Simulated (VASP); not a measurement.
# B27P26C (a cell with a defect) in VASP: notebook, part 2 of 2

VASP 6.6.1. Earlier steps stand in the parts before.

## Step 3: Electric field gradients, PBE, collinear spin

INCAR reads:

```
SYSTEM = B27P26C
PREC     = Accurate       ! precision mode
ENCUT    = 520            ! plane-wave cutoff, eV
EDIFF    = 1E-8           ! SCF threshold, eV
ISMEAR   = -1             ! smearing method
SIGMA    = 0.01           ! smearing width, eV
LREAL    = Auto         
LASPH    = .TRUE.         ! aspherical terms in the spheres
NELM     = 150            ! most SCF steps
ALGO     = Normal         ! electronic algorithm
ISIF     = 2              ! what is computed and relaxed
LWAVE    = .FALSE.        ! write WAVECAR
LCHARG   = .FALSE.        ! write CHGCAR
ISPIN    = 2              ! spin polarisation
MAGMOM   = 0 0 0 0 0 0 0 0 0 0 0 0 0 0 0 0 0 0 0 0 0 0 0 0 0 0 0 1 0 0 0 0 0 0 0 0 0 0 0 0 0 0 0 0 0 0 0 0 0 0 0 0 0 0 ! initial moments
LORBIT   = 11             ! projections on sites
GGA      = PE             ! functional
LEFG     = .TRUE.       
NELECT   = 214.0        
NBANDS   = 144            ! bands
LUSENCCL = .FALSE.
```

KPOINTS reads:

```
regular mesh
0
G
  3 3 3
  0 0 0
```

POSCAR reads:

```
B27P26C
1.0
    0.0000000000      6.8070000000      6.8070000000
    6.8070000000      0.0000000000      6.8070000000
    6.8070000000      6.8070000000      0.0000000000
B C P
27 1 26
Direct
    0.0000000000      0.0000000000      0.0000000000
    0.0000000000      0.0000000000      0.3333333333
    0.0000000000      0.0000000000      0.6666666667
    0.0000000000      0.3333333333      0.0000000000
    0.0000000000      0.3333333333      0.3333333333
    0.0000000000      0.3333333333      0.6666666667
    0.0000000000      0.6666666667      0.0000000000
    0.0000000000      0.6666666667      0.3333333333
    0.0000000000      0.6666666667      0.6666666667
    0.3333333333      0.0000000000      0.0000000000
    0.3333333333      0.0000000000      0.3333333333
    0.3333333333      0.0000000000      0.6666666667
    0.3333333333      0.3333333333      0.0000000000
    0.3333333333      0.3333333333      0.3333333333
    0.3333333333      0.3333333333      0.6666666667
    0.3333333333      0.6666666667      0.0000000000
    0.3333333333      0.6666666667      0.3333333333
    0.3333333333      0.6666666667      0.6666666667
    0.6666666667      0.0000000000      0.0000000000
    0.6666666667      0.0000000000      0.3333333333
    0.6666666667      0.0000000000      0.6666666667
    0.6666666667      0.3333333333      0.0000000000
    0.6666666667      0.3333333333      0.3333333333
    0.6666666667      0.3333333333      0.6666666667
    0.6666666667      0.6666666667      0.0000000000
    0.6666666667      0.6666666667      0.3333333333
    0.6666666667      0.6666666667      0.6666666667
    0.0833333333      0.0833333333      0.0833333333
    0.0833333333      0.0833333333      0.4166666667
    0.0833333333      0.0833333333      0.7500000000
    0.0833333333      0.4166666667      0.0833333333
    0.0833333333      0.4166666667      0.4166666667
    0.0833333333      0.4166666667      0.7500000000
    0.0833333333      0.7500000000      0.0833333333
    0.0833333333      0.7500000000      0.4166666667
    0.0833333333      0.7500000000      0.7500000000
    0.4166666667      0.0833333333      0.0833333333
    0.4166666667      0.0833333333      0.4166666667
    0.4166666667      0.0833333333      0.7500000000
    0.4166666667      0.4166666667      0.0833333333
    0.4166666667      0.4166666667      0.4166666667
    0.4166666667      0.4166666667      0.7500000000
    0.4166666667      0.7500000000      0.0833333333
    0.4166666667      0.7500000000      0.4166666667
    0.4166666667      0.7500000000      0.7500000000
    0.7500000000      0.0833333333      0.0833333333
    0.7500000000      0.0833333333      0.4166666667
    0.7500000000      0.0833333333      0.7500000000
    0.7500000000      0.4166666667      0.0833333333
    0.7500000000      0.4166666667      0.4166666667
    0.7500000000      0.4166666667      0.7500000000
    0.7500000000      0.7500000000      0.0833333333
    0.7500000000      0.7500000000      0.4166666667
    0.7500000000      0.7500000000      0.7500000000
```

Potentials or basis: VASP PAW PBE potentials, release 64 (B, C, P).

On the command line:

```bash
$ cat potpaw_PBE.64/B/POTCAR potpaw_PBE.64/C/POTCAR potpaw_PBE.64/P/POTCAR > POTCAR
$ mpirun -np 1 vasp_std > vasp.out
```

OUTCAR:

```text
SYSTEM = B27P26C
   PREC = Accurate
   ENCUT = 520
   EDIFF = 1E-8
   ISMEAR = -1
   LREAL = Auto
   LASPH = .TRUE.
   NELM = 150
   ISIF = 2
   ISPIN = 2
   LORBIT = 11
   GGA = PE
   NELECT = 214.0

 ion  position               nearest neighbor table
   1  0.000  0.000  0.000-  28 1.97  30 1.97  34 1.97  46 1.97
   2  0.000  0.000  0.333-  28 1.97  29 1.97  35 1.97  47 1.97
   3  0.000  0.000  0.667-  30 1.97  29 1.97  36 1.97  48 1.97
   4  0.000  0.333  0.000-  28 1.97  31 1.97  33 1.97  49 1.97
   5  0.000  0.333  0.333-  50 1.97  31 1.97  29 1.97  32 1.97
   6  0.000  0.333  0.667-  30 1.97  32 1.97  33 1.97  51 1.97
[... 46 lines left out ...]
  53  0.750  0.750  0.417-   8 1.97  20 1.97  26 1.97  27 1.97
  54  0.750  0.750  0.750-  27 1.97  21 1.97  25 1.97   9 1.97

  LATTYP: Found a face centered cubic cell.
 ALAT       =    13.6140000000

  Lattice vectors:

 A1 = (   0.0000000000,   6.8070000000,   6.8070000000)
 A2 = (   6.8070000000,   0.0000000000,   6.8070000000)
 A3 = (   6.8070000000,   6.8070000000,   0.0000000000)

Analysis of symmetry for initial positions (statically):
=====================================================================
 Subroutine PRICEL returns:
 Original cell was already a primitive cell.

 Routine SETGRP: Setting up the symmetry group for a
 face centered cubic supercell.

 Subroutine GETGRP returns: Found 24 space group operations
 (whereof  6 operations were pure point group operations)
 out of a pool of 48 trial point group operations.

The static configuration has the point symmetry C_3v.
 The point group associated with its full space group is T_d .

Analysis of symmetry for dynamics (positions and initial velocities):
=====================================================================
 Subroutine PRICEL returns:
 Original cell was already a primitive cell.

 Routine SETGRP: Setting up the symmetry group for a
 face centered cubic supercell.

 Subroutine GETGRP returns: Found 24 space group operations
 (whereof  6 operations were pure point group operations)
 out of a pool of 48 trial point group operations.

The dynamic configuration has the point symmetry C_3v.
 The point group associated with its full space group is T_d .
[... 1313 lines left out ...]
  free  energy   TOTEN  =      -355.9603918331 eV

  energy  without entropy=     -355.9518895112  energy(sigma->0) =     -355.95614067

 Electric field gradients (V/A^2)
---------------------------------------------------------------------
 ion       V_xx      V_yy      V_zz      V_xy      V_xz      V_yz
---------------------------------------------------------------------
   1      -0.000    -0.000    -0.000     1.712     1.712     1.712
   2       0.000     0.000    -0.000     1.712    -1.712    -1.712
   3       0.069     0.069    -0.139    -0.146     0.000     0.000
   4       0.000    -0.000     0.000    -1.712     1.712    -1.712
   5      -0.110     0.055     0.055     0.070     0.070     0.194
   6       0.055    -0.110     0.055     0.070    -0.194    -0.070
[... 46 lines left out ...]
  53       0.207     0.207    -0.414     0.449    -0.000    -0.000
  54      -0.000     0.000     0.000    -0.058    -0.058    -0.058
---------------------------------------------------------------------

 Electric field gradients after diagonalization (V/A^2)
 (convention: |V_zz| > |V_xx| > |V_yy|)
----------------------------------------------------------------------
 ion       V_xx      V_yy      V_zz     asymmetry (V_yy - V_xx)/ V_zz
----------------------------------------------------------------------
   1      -1.712    -1.712     3.424       0.000
   2      -1.712    -1.712     3.424       0.000
   3      -0.139    -0.076     0.215       0.291
   4      -1.712    -1.712     3.424       0.000
   5      -0.139    -0.136     0.275       0.012
   6      -0.139    -0.136     0.275       0.012
[... 46 lines left out ...]
  53      -0.414    -0.242     0.656       0.263
  54       0.058     0.058    -0.117       0.000
----------------------------------------------------------------------

           NMR quadrupolar parameters

 Cq : quadrupolar parameter    Cq=e*Q*V_zz/h
 eta: asymmetry parameters     (V_yy - V_xx)/ V_zz
 Q  : nuclear electric quadrupole moment in mb (millibarn)
----------------------------------------------------------------------
 ion       Cq(MHz)       eta       Q (mb)
----------------------------------------------------------------------
   1       0.008       0.000       1.000
   2       0.008       0.000       1.000
   3       0.001       0.291       1.000
   4       0.008       0.000       1.000
   5       0.001       0.012       1.000
   6       0.001       0.012       1.000
[... 46 lines left out ...]
  53       0.002       0.263       1.000
  54      -0.000       0.000       1.000
----------------------------------------------------------------------

 total charge

# of ion       s       p       d       tot
------------------------------------------
    1        0.657   1.160   0.000   1.817
    2        0.657   1.160   0.000   1.817
    3        0.671   1.260   0.000   1.931
    4        0.657   1.160   0.000   1.817
    5        0.670   1.261   0.000   1.931
    6        0.670   1.261   0.000   1.931
[... 46 lines left out ...]
   53        0.993   1.566   0.000   2.559
   54        0.994   1.566   0.000   2.559
--------------------------------------------------
tot         44.724  75.611   0.000 120.335

 magnetization (x)

# of ion       s       p       d       tot
------------------------------------------
    1        0.000   0.000   0.000   0.000
    2        0.000   0.000   0.000   0.000
    3        0.000   0.000   0.000   0.000
    4        0.000   0.000   0.000   0.000
    5       -0.000   0.000   0.000   0.000
    6       -0.000   0.000   0.000   0.000
[... 46 lines left out ...]
   53        0.000   0.000   0.000   0.000
   54        0.000   0.000   0.000   0.000
--------------------------------------------------
tot         -0.000   0.000   0.000   0.000
```

OSZICAR:

```text
N       E                     dE             d eps       ncg     rms          rms(c)
DAV:   1     0.687639574111E+03    0.68764E+03   -0.94402E+04  2304   0.133E+03
DAV:   2    -0.303747858286E+03   -0.99139E+03   -0.93801E+03  2792   0.226E+02
DAV:   3    -0.371105853290E+03   -0.67358E+02   -0.66259E+02  2808   0.551E+01
DAV:   4    -0.372718235337E+03   -0.16124E+01   -0.16004E+01  2904   0.910E+00
DAV:   5    -0.372764786185E+03   -0.46551E-01   -0.46445E-01  2824   0.141E+00    0.364E+01
DAV:   6    -0.358255979872E+03    0.14509E+02   -0.29211E+01  2704   0.101E+01    0.201E+01
DAV:   7    -0.356073120615E+03    0.21829E+01   -0.84405E+00  2872   0.545E+00    0.528E+00
DAV:   8    -0.355937777159E+03    0.13534E+00   -0.81268E-01  2664   0.198E+00    0.178E+00
DAV:   9    -0.355952565399E+03   -0.14788E-01   -0.65889E-02  2776   0.629E-01    0.711E-01
DAV:  10    -0.355958393904E+03   -0.58285E-02   -0.12993E-02  3000   0.226E-01    0.294E-01
DAV:  11    -0.355959421121E+03   -0.10272E-02   -0.22891E-03  2984   0.937E-02    0.164E-01
DAV:  12    -0.355960321439E+03   -0.90032E-03   -0.16337E-03  2496   0.960E-02    0.712E-02
DAV:  13    -0.355960355115E+03   -0.33676E-04   -0.84730E-05  2944   0.207E-02    0.509E-02
DAV:  14    -0.355960369298E+03   -0.14183E-04   -0.89811E-06  2808   0.724E-03    0.325E-02
DAV:  15    -0.355960391153E+03   -0.21855E-04   -0.36202E-05  2496   0.153E-02    0.899E-03
DAV:  16    -0.355960391880E+03   -0.72723E-06   -0.12909E-06  2840   0.269E-03    0.775E-03
DAV:  17    -0.355960391832E+03    0.48036E-07   -0.78002E-08  2808   0.613E-04    0.598E-03
DAV:  18    -0.355960391833E+03   -0.12076E-08   -0.97832E-08  2856   0.664E-04
   1 F= -.35596039E+03 E0= -.35595614E+03  d E =-.850232E-02  mag=     0.0001
```

Wall time 5.3 min (1 × NVIDIA H100 80GB with 1 thread of AMD EPYC 7R13 (Zen 3), shared host); peak memory 1.9 GiB.

What came out:

- Free energy: -355.9604 eV
- Largest force: 2.440 eV/Å
- Net moment: 0.00 μB per cell
- Largest electric field gradient by atom: B +3.4, +0.2, +0.3, -0.0, +0.1 (each value once); C -0.0; P -7.1, +0.6, -0.1, +0.7 (each value once) V/Å²
- Valence electrons inside the program's atomic spheres: B 1.82, 1.93 (each value once); C 2.14; P 2.56

Forces on the atoms (eV/Å):
```
B    1.409  1.409  1.409
B   -1.409 -1.409  1.409
B    0.000  0.000  0.023
B   -1.409  1.409 -1.409
B    0.004  0.005  0.005
B   -0.005 -0.004  0.005
B    0.000  0.023  0.000
B   -0.005  0.005 -0.004
B   -0.023  0.000  0.000
B    1.409 -1.409 -1.409
B    0.005  0.004  0.005
B   -0.004 -0.005  0.005
B    0.005  0.005  0.004
B    0.000  0.000  0.000
B   -0.005 -0.005  0.004
B   -0.004  0.005 -0.005
B   -0.005  0.004 -0.005
B   -0.010  0.010  0.010
B    0.023  0.000  0.000
B    0.005 -0.005 -0.004
B    0.000 -0.023  0.000
B    0.005 -0.004 -0.005
B    0.004 -0.005 -0.005
B    0.010 -0.010  0.010
B    0.000  0.000 -0.023
B    0.010  0.010 -0.010
B   -0.010 -0.010 -0.010
C    0.000  0.000  0.000
P   -0.205 -0.205 -0.001
P    0.205  0.205 -0.001
P   -0.205 -0.001 -0.205
P    0.014 -0.014 -0.014
P    0.001  0.205 -0.205
P    0.205 -0.001  0.205
P    0.001 -0.205  0.205
P    0.001 -0.001 -0.001
P   -0.001 -0.205 -0.205
P   -0.014  0.014 -0.014
P    0.205  0.001 -0.205
P   -0.014 -0.014  0.014
P    0.014  0.014  0.014
P    0.000  0.000 -0.026
P    0.205 -0.205  0.001
P    0.000 -0.026  0.000
P    0.026  0.000  0.000
P   -0.001  0.205  0.205
P   -0.205  0.001  0.205
P   -0.001  0.001 -0.001
P   -0.205  0.205  0.001
P   -0.026  0.000  0.000
P    0.000  0.026  0.000
P   -0.001 -0.001  0.001
P    0.000  0.000  0.026
P    0.001  0.001  0.001
```

Electric field gradients, principal values (V/Å²):
```csv
atom,least,middle,greatest (by size)
1 B,-1.712,-1.712,3.424
2 B,-1.712,-1.712,3.424
3 B,-0.076,-0.139,0.215
4 B,-1.712,-1.712,3.424
5 B,-0.136,-0.139,0.275
6 B,-0.136,-0.139,0.275
7 B,-0.076,-0.139,0.215
8 B,-0.136,-0.139,0.275
9 B,-0.076,-0.139,0.215
10 B,-1.712,-1.712,3.424
11 B,-0.136,-0.139,0.275
12 B,-0.136,-0.139,0.275
13 B,-0.136,-0.139,0.275
14 B,0.000,0.000,0.000
15 B,-0.136,-0.139,0.275
16 B,-0.136,-0.139,0.275
17 B,-0.136,-0.139,0.275
18 B,-0.060,-0.060,0.119
19 B,-0.076,-0.139,0.215
20 B,-0.136,-0.139,0.275
21 B,-0.076,-0.139,0.215
22 B,-0.136,-0.139,0.275
23 B,-0.136,-0.139,0.275
24 B,-0.060,-0.060,0.119
25 B,-0.076,-0.139,0.215
26 B,-0.060,-0.060,0.119
27 B,-0.060,-0.060,0.119
28 C,-0.001,-0.001,0.001
29 P,2.364,4.731,-7.095
30 P,2.364,4.731,-7.095
31 P,2.364,4.731,-7.095
32 P,-0.306,-0.306,0.612
33 P,2.364,4.731,-7.095
34 P,2.364,4.731,-7.095
35 P,2.364,4.731,-7.095
36 P,0.058,0.058,-0.116
37 P,2.364,4.731,-7.095
38 P,-0.306,-0.306,0.612
39 P,2.364,4.731,-7.095
40 P,-0.306,-0.306,0.612
41 P,-0.306,-0.306,0.612
42 P,-0.242,-0.414,0.656
43 P,2.364,4.731,-7.095
44 P,-0.242,-0.414,0.656
45 P,-0.242,-0.414,0.656
46 P,2.364,4.731,-7.095
47 P,2.364,4.731,-7.095
48 P,0.058,0.058,-0.116
49 P,2.364,4.731,-7.095
50 P,-0.242,-0.414,0.656
51 P,-0.242,-0.414,0.656
52 P,0.058,0.058,-0.116
53 P,-0.242,-0.414,0.656
54 P,0.058,0.058,-0.117
```

Caveat: the cell carries a net charge on a neutralising background, which shifts energy and pressure; without QUAD_EFG the Cq values of the log hold for a quadrupole moment of 1 mb, not for the nuclei.
